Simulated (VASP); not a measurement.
# Mn2Hg5 (P4/mbm) in VASP: notebook

Aim: see how the results for Mn2Hg5 move with the level of theory and the settings. Levels: PBE, r2SCAN. Tasks: single point.

All numbers are computed with VASP 6.6.1; they aren't measurements. Logs are shortened: lines on timing, memory, paths and dates and some standing lists are left out, and cuts for length are marked.

### 1 The cell of the first run

Symmetry: P4/mbm, No. 127, tetragonal system. Conventional cell: a = 9.758 Å, b = 9.758 Å, c = 2.998 Å, α = 90.00°, β = 90.00°, γ = 90.00°. Within 3.8 Å of Mn (site symmetry m2m) lie 10 Hg at 2.90 to 3.02 Å and 2 Mn at 3.00 Å. Hg (site symmetry m) has 4 Mn at 2.93 to 3.02 Å and 6 Hg at 2.95 to 3.22 Å within 3.9 Å. Within 3.8 Å of Hg (site symmetry mmm) lie 4 Mn at 2.90 Å and 6 Hg at 2.95 to 3.00 Å.

### 2 Single point, PBE

The input, INCAR:

```
PREC = Accurate
ENCUT = 520
EDIFF = 1E-6
ISMEAR = -1
SIGMA = 0.05
LREAL = False
LASPH = True
NELM = 60
ALGO = Normal
ISIF = 2
LWAVE = False
LCHARG = True
GGA = PE
LELF = True
LVHAR = True
NBANDS = 99
```

The input, KPOINTS:

```
Automatic mesh
0
Gamma
  3 3 10
```

The input, POSCAR:

```
Mn2Hg5
1.0
    9.7577000000      0.0000000000      0.0000000000
    0.0000000000      9.7577000000      0.0000000000
    0.0000000000      0.0000000000      2.9980000000
Mn Hg
4 10
Direct
    0.1800000000      0.6800000000      0.5000000000
    0.3200000000      0.1800000000      0.5000000000
    0.8200000000      0.3200000000      0.5000000000
    0.6800000000      0.8200000000      0.5000000000
    0.0630000000      0.2040000000      0.0000000000
    0.7960000000      0.0630000000      0.0000000000
    0.9370000000      0.7960000000      0.0000000000
    0.2040000000      0.9370000000      0.0000000000
    0.5630000000      0.2960000000      0.0000000000
    0.2960000000      0.4370000000      0.0000000000
    0.4370000000      0.7040000000      0.0000000000
    0.7040000000      0.5630000000      0.0000000000
    0.0000000000      0.5000000000      0.0000000000
    0.5000000000      0.0000000000      0.0000000000
```

Potentials or basis: VASP PAW PBE potentials, release 64 (Mn_pv, Hg).

The run is started by

```
cat potpaw_PBE.64/Mn_pv/POTCAR potpaw_PBE.64/Hg/POTCAR > POTCAR
mpirun -np 1 vasp_std > vasp.out
```

OUTCAR:

```text
PREC = Accurate
   ENCUT = 520
   EDIFF = 1E-6
   ISMEAR = -1
   LREAL = False
   LASPH = True
   NELM = 60
   ISIF = 2
   GGA = PE

 ion  position               nearest neighbor table
   1  0.180  0.680  0.500-  13 2.90  13 2.90   8 2.93   8 2.93  11 2.93  11 2.93   7 3.02  10 3.02
                            10 3.02   7 3.02
   2  0.320  0.180  0.500-  14 2.90  14 2.90   5 2.93   5 2.93  10 2.93  10 2.93   8 3.02   9 3.02
                             9 3.02   8 3.02
   3  0.820  0.320  0.500-  13 2.90  13 2.90   6 2.93   6 2.93   9 2.93   9 2.93  12 3.02   5 3.02
                            12 3.02   5 3.02
   4  0.680  0.820  0.500-  14 2.90  14 2.90   7 2.93   7 2.93  12 2.93  12 2.93   6 3.02  11 3.02
                            11 3.02   6 3.02
   5  0.063  0.204  0.000-   2 2.93   2 2.93   8 2.95   6 2.95  13 2.95   3 3.02   3 3.02  10 3.22

   6  0.796  0.063  0.000-   3 2.93   3 2.93   7 2.95   5 2.95  14 2.95   4 3.02   4 3.02   9 3.22

   7  0.937  0.796  0.000-   4 2.93   4 2.93   8 2.95   6 2.95  13 2.95   1 3.02   1 3.02  12 3.22

   8  0.204  0.937  0.000-   1 2.93   1 2.93   7 2.95   5 2.95  14 2.95   2 3.02   2 3.02  11 3.22

   9  0.563  0.296  0.000-   3 2.93   3 2.93  12 2.95  10 2.95  14 2.95   2 3.02   2 3.02   6 3.22

  10  0.296  0.437  0.000-   2 2.93   2 2.93  11 2.95   9 2.95  13 2.95   1 3.02   1 3.02   5 3.22

  11  0.437  0.704  0.000-   1 2.93   1 2.93  12 2.95  10 2.95  14 2.95   4 3.02   4 3.02   8 3.22

  12  0.704  0.563  0.000-   4 2.93   4 2.93  11 2.95   9 2.95  13 2.95   3 3.02   3 3.02   7 3.22

  13  0.000  0.500  0.000-   1 2.90   3 2.90   1 2.90   3 2.90  10 2.95  12 2.95   5 2.95   7 2.95

  14  0.500  0.000  0.000-   2 2.90   4 2.90   2 2.90   4 2.90   9 2.95  11 2.95   6 2.95   8 2.95

  LATTYP: Found a simple tetragonal cell.
 ALAT       =     9.7577000000
 C/A-ratio  =     0.3072445351

  Lattice vectors:

 A1 = (   9.7577000000,   0.0000000000,   0.0000000000)
 A2 = (   0.0000000000,   9.7577000000,   0.0000000000)
 A3 = (   0.0000000000,   0.0000000000,   2.9980000000)

Analysis of symmetry for initial positions (statically):
=====================================================================
 Subroutine PRICEL returns:
 Original cell was already a primitive cell.

 Routine SETGRP: Setting up the symmetry group for a
 simple tetragonal supercell.

 Subroutine GETGRP returns: Found 16 space group operations
 (whereof  8 operations were pure point group operations)
 out of a pool of 16 trial point group operations.

The static configuration has the point symmetry C_4h.
 The point group associated with its full space group is D_4h.

Analysis of symmetry for dynamics (positions and initial velocities):
=====================================================================
 Subroutine PRICEL returns:
 Original cell was already a primitive cell.

 Routine SETGRP: Setting up the symmetry group for a
 simple tetragonal supercell.

 Subroutine GETGRP returns: Found 16 space group operations
 (whereof  8 operations were pure point group operations)
 out of a pool of 16 trial point group operations.

The dynamic configuration has the point symmetry C_4h.
 The point group associated with its full space group is D_4h.

 Subroutine INISYM returns: Found 16 space group operations
 (whereof  8 operations are pure point group operations),
 and found     1 'primitive' translations

----------------------------------------------------------------------------------------

                                     Primitive cell

  volume of cell :     285.4477

  direct lattice vectors                    reciprocal lattice vectors
     9.757700000  0.000000000  0.000000000     0.102483167  0.000000000  0.000000000
     0.000000000  9.757700000  0.000000000     0.000000000  0.102483167  0.000000000
     0.000000000  0.000000000  2.998000000     0.000000000  0.000000000  0.333555704

  length of vectors
     9.757700000  9.757700000  2.998000000     0.102483167  0.102483167  0.333555704

  position of ions in fractional coordinates (direct lattice)
     0.180000000  0.680000000  0.500000000
     0.320000000  0.180000000  0.500000000
     0.820000000  0.320000000  0.500000000
     0.680000000  0.820000000  0.500000000
     0.063000000  0.204000000  0.000000000
     0.796000000  0.063000000  0.000000000
     0.937000000  0.796000000  0.000000000
     0.204000000  0.937000000  0.000000000
     0.563000000  0.296000000  0.000000000
     0.296000000  0.437000000  0.000000000
     0.437000000  0.704000000  0.000000000
     0.704000000  0.563000000  0.000000000
     0.000000000  0.500000000  0.000000000
     0.500000000  0.000000000  0.000000000

  ion indices of the primitive-cell ions
   primitive index   ion index
                 1           1
                 2           2
                 3           3
                 4           4
                 5           5
                 6           6
                 7           7
                 8           8
                 9           9
                10          10
                11          11
                12          12
                13          13
                14          14

----------------------------------------------------------------------------------------

 KPOINTS: Automatic mesh

Automatic generation of k-mesh.
 Grid dimensions read from file:
 generate k-points for:    3    3   10

 Generating k-lattice:

  Cartesian coordinates                     Fractional coordinates (reciprocal lattice)
     0.034161056  0.000000000  0.000000000     0.333333333  0.000000000  0.000000000
     0.000000000  0.034161056  0.000000000     0.000000000  0.333333333  0.000000000
     0.000000000  0.000000000  0.033355570     0.000000000  0.000000000  0.100000000

  Length of vectors
     0.034161056  0.034161056  0.033355570

  Shift w.r.t. Gamma in fractional coordinates (k-lattice)
     0.000000000  0.000000000  0.000000000

 Subroutine IBZKPT returns following result:
 ===========================================

 Found     18 irreducible k-points:

 Following reciprocal coordinates:
            Coordinates               Weight
  0.000000  0.000000  0.000000      1.000000
  0.333333  0.000000  0.000000      4.000000
  0.333333  0.333333  0.000000      4.000000
  0.000000  0.000000  0.100000      2.000000
  0.333333  0.000000  0.100000      8.000000
  0.333333  0.333333  0.100000      8.000000
[... 10 lines left out ...]
  0.333333  0.000000  0.500000      4.000000
  0.333333  0.333333  0.500000      4.000000
   k-points           NKPTS =     18   k-points in BZ     NKDIM =     18   number of bands    NBANDS=     99
   number of dos      NEDOS =    301   number of ions     NIONS =     14
   total plane-waves  NPLWV = 153600
   dimension x,y,z NGX =    80 NGY =   80 NGZ =   24
   dimension x,y,z NGXF=   160 NGYF=  160 NGZF=   48
   ions per type =               4  10
   NGX,Y,Z   is equivalent  to a cutoff of  13.63, 13.63, 13.31 a.u.
   NGXF,Y,Z  is equivalent  to a cutoff of  27.26, 27.26, 26.62 a.u.
 SYSTEM =  unknown system
   PREC   = accura    normal or accurate (medium, high low for compatibility)
   ISTART =      0    job   : 0-new  1-cont  2-samecut
   ICHARG =      2    charge: 1-file 2-atom 10-const
   ISPIN  =      1    spin polarized calculation?
   LNONCOLLINEAR =      F non collinear calculations
   LSORBIT =      F    spin-orbit coupling
   LASPH  =      T    aspherical Exc in radial PAW
   ENCUT  =  520.0 eV  38.22 Ry    6.18 a.u.  18.14 18.14  5.57*2*pi/ulx,y,z
   NELM   =     60;   NELMIN=  2; NELMDL= -5     # of ELM steps
   EDIFF  = 0.1E-05   stopping-criterion for ELM
   LREAL  =      F    real-space projection
   EDIFFG = 0.1E-04   stopping-criterion for IOM
   NSW    =      0    number of steps for IOM
   IBRION =     -1    ionic relax: 0-MD 1-quasi-New 2-CG
   NFREE  =      0    steps in history (QN), initial steepest desc. (CG)
   ISIF   =      2    stress and relaxation
   ISYM   =      2    0-nonsym 1-usesym 2-fastsym
   POTIM  = 0.5000    time-step for ionic-motion
   TEBEG  =    0.0;   TEEND  =   0.0 temperature during run
   PSTRESS=    0.0 pullay stress
   NELECT =     172.0000    total number of electrons
   NUPDOWN=      -1.0000    fix difference up-down
   EMIN   =  10.00;   EMAX   =-10.00  energy-range for DOS
   EFERMI =   0.00;   METHOD = LEGACY
   ISMEAR =    -1;   SIGMA  =   0.05  broadening in eV -4-tet -1-fermi 0-gaus
   EFERMI_NEDOS =   21; number of points for ismear=-14 and -15
   IALGO  =     38    algorithm
   IMIX   =      4    mixing-type and parameters
     AMIX     =   0.40;   BMIX     =  1.00
     AMIX_MAG =   1.60;   BMIX_MAG =  1.00
  volume/ion in A,a.u.               =      20.39       137.59
  Fermi-wavevector in a.u.,A,eV,Ry     =   1.382745  2.613009 26.014122  1.911984
  Thomas-Fermi vector in A             =   2.507408
   LORBIT       =      0    0 simple, 1 ext, 2 COOP (PROOUT), +10 PAW based schemes
   GGA     = PE    functional components
   LHFCALC =     F    Hartree Fock is set to
   AEXX    =    0.0000 exact exchange contribution
   IVDW    =     0    specifies the selected vdW correction
   LEPSILON=     F    determine dielectric tensor
   LRPA    =     F    only Hartree local field effects (RPA)
 non-spin polarized calculation
  energy-cutoff  :      520.00
  volume of cell :      285.45
 maximum number of plane-waves:      7719
 NGX is ok and might be reduce to    80

 number of electron     172.0000010 magnetization

 Free energy of the ion-electron system (eV)
  ---------------------------------------------------
  ext. energy  EPLUGINS =         0.00000000
  ---------------------------------------------------
  free energy    TOTEN  =       -29.57279462 eV

  energy without entropy =      -29.42452351  energy(sigma->0) =      -29.49865906

 E-fermi :   3.8774     XC(G=0): -11.3051

 val. band max:        3.8765991132   @ k =   0.0000   0.0000   0.3000
 cond. band min:       3.8823114677   @ k =   0.3333   0.0000   0.4000
 fundamental gap:      0.0057123546
 Fermi energy:         3.8774012359

 k-point     1 :       0.0000    0.0000    0.0000
  band No.  band energies     occupation
      1     -43.8466      2.00000
      2     -43.8466      2.00000
      3     -43.8466      2.00000
      4     -43.8466      2.00000
      5     -43.7509      2.00000
      6     -43.7508      2.00000
[... 90 lines left out ...]
     97       5.6534      0.00000
     98       5.6534      0.00000

 k-point     2 :       0.3333    0.0000    0.0000
  band No.  band energies     occupation
      1     -43.8466      2.00000
      2     -43.8466      2.00000
      3     -43.8466      2.00000
      4     -43.8466      2.00000
      5     -43.7509      2.00000
      6     -43.7508      2.00000
[... 1605 lines left out ...]
     97       5.6038      0.00000
     98       5.9414      0.00000

 k-point    18 :       0.3333    0.3333    0.5000
  band No.  band energies     occupation
      1     -43.9016      2.00000
      2     -43.9015      2.00000
      3     -43.9015      2.00000
      4     -43.9014      2.00000
      5     -43.7457      2.00000
      6     -43.7457      2.00000
[... 90 lines left out ...]
     97       5.6976      0.00000
     98       5.8073      0.00000
 [bands above 98 left out]

------------------------ aborting loop because EDIFF is reached ----------------------------------------

  FORCE on cell =-STRESS in cart. coord.  units (eV):
  Direction    XX          YY          ZZ          XY          YZ          ZX
  --------------------------------------------------------------------------------------
  -------------------------------------------------------------------------------------
  Total       -5.3932928     -5.3932928    -15.3095605      0.0000000     -0.0000000      0.0000000
  in kB      -30.2717851    -30.2717851    -85.9303842      0.0000000     -0.0000000      0.0000000
  external PRESSURE =     -48.8246514 kB  Pullay stress =       0.0000000 kB

 VOLUME and BASIS-vectors are now :
 -----------------------------------------------------------------------------
  energy-cutoff  :      520.00
  volume of cell :      285.45
      direct lattice vectors                 reciprocal lattice vectors
     9.757700000  0.000000000  0.000000000     0.102483167  0.000000000  0.000000000
     0.000000000  9.757700000  0.000000000     0.000000000  0.102483167  0.000000000
     0.000000000  0.000000000  2.998000000     0.000000000  0.000000000  0.333555704

 POSITION                                       TOTAL-FORCE (eV/Angst)
 -----------------------------------------------------------------------------------
      1.75639      6.63524      1.49900         0.015477      0.015477     -0.000000
      3.12246      1.75639      1.49900        -0.015477      0.015477     -0.000000
      8.00131      3.12246      1.49900        -0.015477     -0.015477      0.000000
      6.63524      8.00131      1.49900         0.015477     -0.015477      0.000000
      0.61474      1.99057      0.00000         0.178707      0.310764     -0.000000
      7.76713      0.61474      0.00000        -0.310764      0.178707      0.000000
      9.14296      7.76713      0.00000        -0.178707     -0.310764      0.000000
      1.99057      9.14296      0.00000         0.310764     -0.178707     -0.000000
      5.49359      2.88828      0.00000         0.178707     -0.310764     -0.000000
      2.88828      4.26411      0.00000        -0.310764     -0.178707      0.000000
      4.26411      6.86942      0.00000        -0.178707      0.310764      0.000000
      6.86942      5.49359      0.00000         0.310764      0.178707     -0.000000
      0.00000      4.87885      0.00000        -0.000000     -0.000000      0.000000
      4.87885      0.00000      0.00000        -0.000000     -0.000000      0.000000
 -----------------------------------------------------------------------------------
    total drift:                               -0.000000      0.000000      0.000000

  FREE ENERGIE OF THE ION-ELECTRON SYSTEM (eV)
  ---------------------------------------------------
  free  energy   TOTEN  =       -29.5727946167 eV

  energy  without entropy=      -29.4245235122  energy(sigma->0) =      -29.49865906
```

It took 8.5 min on 1 thread of Intel Xeon (Emerald Rapids), shared host; peak memory 0.62 GiB.

What came out:

- Free energy: -29.5728 eV
- Pressure: -4.9 GPa
- Largest force: 0.358 eV/Å
- Band gap on the k mesh: zero (bands 86 and 87 overlap by 0.25 eV)

Forces in eV/Å, atoms in the order of the input:
```
Mn   0.015  0.015  0.000
Mn  -0.015  0.015  0.000
Mn  -0.015 -0.015  0.000
Mn   0.015 -0.015  0.000
Hg   0.179  0.311  0.000
Hg  -0.311  0.179  0.000
Hg  -0.179 -0.311  0.000
Hg   0.311 -0.179  0.000
Hg   0.179 -0.311  0.000
Hg  -0.311 -0.179  0.000
Hg  -0.179  0.311  0.000
Hg   0.311  0.179  0.000
Hg   0.000  0.000  0.000
Hg   0.000  0.000  0.000
```

Caveat: the stress differs along the axes, from -9 to -3 GPa; spin-orbit coupling is left out, which moves the levels of the heavy elements; the run has no spin polarisation.

### 3 Single point, PBE, collinear spin, ferromagnetic start

The input, INCAR:

```
ALGO = Normal
EDIFF = 1E-6
ENCUT = 520
GGA = PE
ISIF = 2
ISMEAR = -1
ISPIN = 2
LASPH = True
LCHARG = False
LMAXMIX = 4
LORBIT = 11
LREAL = False
LUSENCCL = False
LWAVE = False
MAGMOM = 4.5 4.5 4.5 4.5 0 0 0 0 0 0 0 0 0 0
NBANDS = 103
NELM = 150
PREC = Accurate
SIGMA = 0.05
```

The input, KPOINTS:

```
k-points
0
Gamma
  3 3 10
```

POSCAR is that of step 2.

Potentials or basis: VASP PAW PBE potentials, release 64 (Mn_pv, Hg).

The run is started by

```
cat potpaw_PBE.64/Mn_pv/POTCAR potpaw_PBE.64/Hg/POTCAR > POTCAR
mpirun -np 1 vasp_std > vasp.out
```

It took 8.4 min on 1 × NVIDIA H100 80GB with 1 thread of AMD EPYC 7R13 (Zen 3), shared host; peak memory 1.9 GiB.

The run converged. Its results:

| Quantity | Value |
| --- | --- |
| Free energy | -34.3625 eV |
| Pressure | 3.5 GPa |
| Largest force | 0.070 eV/Å |
| Net moment | 15.55 μB per cell |
| Site moments | Mn +3.81; Hg -0.02, -0.03 (each value once) μB |
| Valence electrons inside the program's atomic spheres | Mn 11.39; Hg 10.53, 10.58 (each value once) |

Forces in eV/Å, atoms in the order of the input:
```
Mn   0.046  0.046  0.000
Mn  -0.046  0.046  0.000
Mn  -0.046 -0.046  0.000
Mn   0.046 -0.046  0.000
Hg   0.057 -0.039  0.000
Hg   0.039  0.057  0.000
Hg  -0.057  0.039  0.000
Hg  -0.039 -0.057  0.000
Hg   0.057  0.039  0.000
Hg   0.039 -0.057  0.000
Hg  -0.057 -0.039  0.000
Hg  -0.039  0.057  0.000
Hg   0.000  0.000  0.000
Hg   0.000  0.000  0.000
```

Stress tensor (GPa, compression positive):
```
3.84 0.00 0.00
0.00 3.84 0.00
0.00 0.00 2.84
```

Levels at points of the mesh, in eV from the Fermi level:
Spin up:
| k point | band 90 | band 91 | band 92 | band 93 | band 94 | band 95 | band 96 | band 97 | band 98 | band 99 |
| --- | --- | --- | --- | --- | --- | --- | --- | --- | --- | --- |
| (0.00, 0.00, 0.00) | -2.01 | -2.01 | -1.20 | -1.20 | -1.13 | 0.14 | 0.42 | 0.82 | 0.96 | 0.96 |
| (0.00, 0.00, 0.50) | -0.98 | -0.66 | -0.39 | -0.39 | -0.10 | -0.10 | 0.00 | 0.86 | 0.86 | 1.02 |
Spin down:
```csv
k point,band 76,band 77,band 78,band 79,band 80,band 81
"(0.00, 0.00, 0.00)",-0.38,-0.38,-0.38,-0.33,-0.33,-0.28
"(0.00, 0.00, 0.50)",-1.06,-0.88,-0.88,-0.76,-0.21,-0.21
```

Caveat: the cell stands under pressure; spin-orbit coupling is left out, which moves the levels of the heavy elements.

### 4 Single point, PBE, collinear spin, antiferromagnetic start

The input, INCAR:

```
  PREC = Accurate
  ENCUT = 520
  EDIFF = 1E-7
  ISMEAR = -1
  SIGMA = 0.05
  LREAL = F
  LASPH = T
  NELM = 150
  ALGO = Normal
  ISIF = 2
  LWAVE = F
  LCHARG = F
  ISPIN = 2
  MAGMOM = 4.5 4.5 -4.5 -4.5 0 0 0 0 0 0 0 0 0 0
  LORBIT = 11
  LMAXMIX = 4
  GGA = PE
  NBANDS = 103
  LUSENCCL = F
```

The input, KPOINTS:

```
regular mesh
0
Gamma
  3 3 10
```

POSCAR is that of step 3.

The run is started by

```
cat potpaw_PBE.64/Mn_pv/POTCAR potpaw_PBE.64/Hg/POTCAR > POTCAR
mpirun -np 1 vasp_std > vasp.out
```

Wall time 8.3 min (1 × NVIDIA H100 80GB with 1 thread of AMD EPYC 7R13 (Zen 3), shared host); peak memory 2 GiB.

Results (log left out):

```
Free energy                                           : -34.5395 eV
Pressure                                              : 3.1 GPa
Largest force                                         : 0.069 eV/Å
Band gap on the k mesh                                : zero (filled and empty bands overlap)
Net moment                                            : 0.00 μB per cell
Site moments                                          : Mn +3.76, -3.76 (each value once); Hg +0.00, +0.03, -0.00, -0.03 (each value once) μB
Valence electrons inside the program's atomic spheres : Mn 11.40; Hg 10.53, 10.57 (each value once)
```

Forces on the atoms (eV/Å):
```
Mn   0.034  0.055  0.000
Mn  -0.034  0.055  0.000
Mn  -0.034 -0.055  0.000
Mn   0.034 -0.055  0.000
Hg   0.059  0.023  0.000
Hg   0.020  0.066  0.000
Hg  -0.059 -0.023  0.000
Hg  -0.020 -0.066  0.000
Hg   0.059 -0.023  0.000
Hg   0.020 -0.066  0.000
Hg  -0.059  0.023  0.000
Hg  -0.020  0.066  0.000
Hg   0.000  0.000  0.000
Hg   0.000  0.000  0.000
```

Stress tensor (GPa, compression positive):
```
3.74 0.00 0.00
0.00 3.50 0.00
0.00 0.00 2.21
```

Levels at points of the mesh, in eV from the Fermi level:
Spin up:
```csv
k point,band 84,band 85,band 86,band 87,band 88,band 89
"(0.00, 0.00, 0.00)",-1.11,-0.69,-0.50,-0.35,-0.25,0.04
"(0.00, 0.00, 0.50)",-0.59,-0.55,-0.45,-0.20,0.04,0.07
```
Spin down:
```csv
k point,band 84,band 85,band 86,band 87,band 88,band 89
"(0.00, 0.00, 0.00)",-1.11,-0.69,-0.50,-0.35,-0.25,0.04
"(0.00, 0.00, 0.50)",-0.59,-0.55,-0.45,-0.20,0.04,0.07
```

Caveat: the cell stands under pressure; the antiferromagnetic order is the one typed at the start, and another may lie lower; spin-orbit coupling is left out, which moves the levels of the heavy elements.

(Part 1 of 2 ends here.)

The gap in the log of VASP goes by the Fermi energy; the results here count the filled bands.